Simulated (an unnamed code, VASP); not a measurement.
GaN: VASP beside the unnamed code

Contents of INCAR:

```
PREC = Accurate
ENCUT = 520
EDIFF = 1E-6
ISMEAR = 0
SIGMA = 0.05
LREAL = False
LASPH = True
NELM = 100
ALGO = Normal
ISIF = 2
LWAVE = False
LCHARG = False
GGA = PE
NBANDS = 16
```

File KPOINTS:

```
regular mesh
0
Gamma
  12 12 12
```

File POSCAR:

```
GaN
1.0
   -0.7190421021      1.9773657807      1.9773657807
    1.9773657807     -0.7190421021      1.9773657807
    1.9773657807      1.9773657807     -0.7190421021
Ga N
1 1
Direct
    0.0000000000      0.0000000000      0.0000000000
    0.7500000000      0.7500000000      0.7500000000
```

Input for the unnamed code:

```yaml
crystal:
  lattice:
    - [-0.7190421021, 1.9773657807, 1.9773657807]
    - [1.9773657807, -0.7190421021, 1.9773657807]
    - [1.9773657807, 1.9773657807, -0.7190421021]
  atoms:
    - { symbol: Ga, position: [0.0, 0.0, 0.0] }
    - { symbol: "N", position: [0.75, 0.75, 0.75] }
basis:
  ecutwfc: 420
kpoints:
  mp_grid: { grid: [12, 12, 12] }
hamiltonian:
  xc: pbe
scf:
  occupations: { method: gaussian, width: 0.05 }
output:
  forces: true
  stress: true
  eigenvalues: true
```

Alike in both runs: task single point; functional PBE; k mesh 12 × 12 × 12; occupations gaussian, width 0.05 eV; no spin polarisation.

|  | VASP | unnamed code |
| --- | --- | --- |
| version | VASP 6.6.1 | unnamed code |
| potentials or method | VASP PAW PBE potentials, release 64 (Ga_d, N), cutoff 520 eV | scalar-relativistic, plane waves, PAW |
| valence electrons in the cell | 18 | 18 |

|  | VASP | unnamed code | unnamed code less VASP |
| --- | --- | --- | --- |
| gap on the k mesh at the Fermi level (eV) | none | none | - |
| rms of the force components (eV/Å) | 15.636 | 16.049 | +0.4125 |

Atom by atom the forces differ by 0.412 eV/Å (rms over components). A gap of «none» marks a metal or a gap that the smearing closes.

Cost of the runs:

|  | VASP | unnamed code |
| --- | --- | --- |
| wall time | not given | 2.9 s |
| run on | 1 core | 1 thread |
| processor | Intel Xeon Platinum 8259CL (Skylake/Cascade Lake) | Intel Xeon 6975P-C (Granite Rapids) |
| launch command | `mpirun -np 1 vasp_std > vasp.out` | `dft run input.yaml --threads 1 --pin off --max-ram 2560MiB --backend cpu --events-out ev --progress --plain --runs-dir out` |

Each run was timed once on a host shared with other jobs, which can slow it. A time includes anything else that the run computed. The unnamed code was a development build.
